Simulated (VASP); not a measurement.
A run of VASP 6.6.1:

The input INCAR:

```
  ALGO = Normal
  EDIFF = 1E-6
  ENCUT = 500
  GGA = PE
  GGA_COMPAT = False
  ISIF = 2
  ISMEAR = 0
  LASPH = True
  LCHARG = False
  LREAL = False
  LWAVE = False
  NBANDS = 16
  NELM = 120
  PREC = Accurate
  SIGMA = 0.1
```

File KPOINTS:

```
k-points
0
Gamma
  6 6 6
```

File POSCAR:

```
MnS
1.0
    0.0000000000      2.6045000000      2.6045000000
    2.6045000000      0.0000000000      2.6045000000
    2.6045000000      2.6045000000      0.0000000000
Mn S
1 1
Direct
    0.0000000000      0.0000000000      0.0000000000
    0.5000000000      0.5000000000      0.5000000000
```

Potentials or basis: VASP PAW PBE potentials, release 64 (Mn_pv, S).

Command:

```bash
$ cat potpaw_PBE.64/Mn_pv/POTCAR potpaw_PBE.64/S/POTCAR > POTCAR
$ mpirun -np 1 vasp_std > vasp.out
```

Hardware: 1 thread of Intel Xeon 8481C, on a shared host.

Question: Estimate the wall time of this run.

Answer: Wall time 15 s on 1 thread of Intel Xeon 8481C (shared host), peak memory 0.15 GiB. Counts: scf iterations 14, k points 16.
